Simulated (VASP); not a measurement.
Input of a VASP 6.6.1 run:

The input INCAR:

```
SYSTEM = FeCo
PREC     = Accurate       ! precision mode
ENCUT    = 600            ! plane-wave cutoff, eV
EDIFF    = 1E-6           ! SCF threshold, eV
ISMEAR   = 0              ! smearing method
SIGMA    = 0.05           ! smearing width, eV
LREAL    = .FALSE.        ! projectors in reciprocal space
LASPH    = .TRUE.         ! aspherical terms in the spheres
NELM     = 120            ! most SCF steps
ALGO     = Normal         ! electronic algorithm
ISIF     = 2              ! what is computed and relaxed
LWAVE    = .FALSE.        ! write WAVECAR
LCHARG   = .FALSE.        ! write CHGCAR
GGA      = PE             ! functional
NBANDS   = 16             ! bands
GGA_COMPAT= .FALSE.
```

File KPOINTS:

```
Automatic mesh
0
G
  16 16 16
  0 0 0
```

The input POSCAR:

```
FeCo
1.0
    2.8570000000      0.0000000000      0.0000000000
    0.0000000000      2.8570000000      0.0000000000
    0.0000000000      0.0000000000      2.8570000000
Fe Co
1 1
Direct
    0.5000000000      0.5000000000      0.5000000000
    0.0000000000      0.0000000000      0.0000000000
```

Potentials or basis: VASP PAW PBE potentials, release 64 (Fe, Co).

Run with:

```sh
$ cat potpaw_PBE.64/Fe/POTCAR potpaw_PBE.64/Co/POTCAR > POTCAR
$ mpirun -np 1 vasp_std > vasp.out
```

(1) Predict the pressure.

## Answers

(1) -20.9 GPa.

Caveat: the run has no spin polarisation.

Run time: the PBE single point behind this (2 atoms in its input) took 88 s of wall time on one MPI rank of Intel Xeon 8259CL. The host was shared with other jobs.
